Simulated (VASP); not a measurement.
Sn: single point with PBEsol

Crystal: Sn.

```
CELL_PARAMETERS angstrom
3.30657 0.00000 0.00000
-1.65329 2.86357 0.00000
0.00000 0.00000 5.57256
ATOMIC_POSITIONS crystal
Sn 0.33333 0.66667 0.25000
Sn 0.66667 0.33333 0.75000
```

This isn't the form of Sn at room conditions, which is tetragonal (white tin).

```
Program                : VASP 6.6.1
Task                   : single point
Functional             : PBEsol
Potentials or basis    : VASP PAW PBE potentials, release 64 (Sn_d)
Cutoff                 : 500 eV
k mesh                 : 8 × 8 × 4
Occupations            : fermi-dirac, width 0.05 eV
Spin                   : no spin polarisation
Dipole correction      : no
Further INCAR settings : ALGO = Normal; EDIFF = 1e-06; NBANDS = 21
```

```yaml
Pressure: -0.6 GPa
Band_gap_on_the_k_mesh: zero (bands 14 and 15 overlap by 8.09 eV)
```

Levels at points of the mesh, in eV from the Fermi level:
| k point | band 11 | band 12 | band 13 | band 14 | band 15 | band 16 | band 17 | band 18 |
| --- | --- | --- | --- | --- | --- | --- | --- | --- |
| (0.00, 0.00, 0.00) | -11.47 | -7.28 | -4.97 | 6.18 | 6.18 | 7.33 | 7.88 | 7.88 |
| (0.50, 0.00, 0.00) | -7.18 | -6.10 | -2.64 | -1.85 | -0.93 | 1.10 | 2.26 | 5.84 |
| (0.00, 0.00, 0.50) | -10.21 | -10.21 | 0.48 | 0.48 | 7.06 | 7.06 | 7.06 | 7.06 |
| (0.50, 0.00, 0.50) | -6.12 | -6.12 | -4.32 | -4.32 | 3.58 | 3.58 | 3.58 | 3.58 |

It took 19 s on 1 thread of Intel(R) Xeon(R) Processor (Emerald Rapids), on a shared host, peak memory 0.17 GiB.

Caveat: the PAW data sets were made with another functional, which shifts forces and pressure a little; spin-orbit coupling is left out, which moves the levels of the heavy elements.
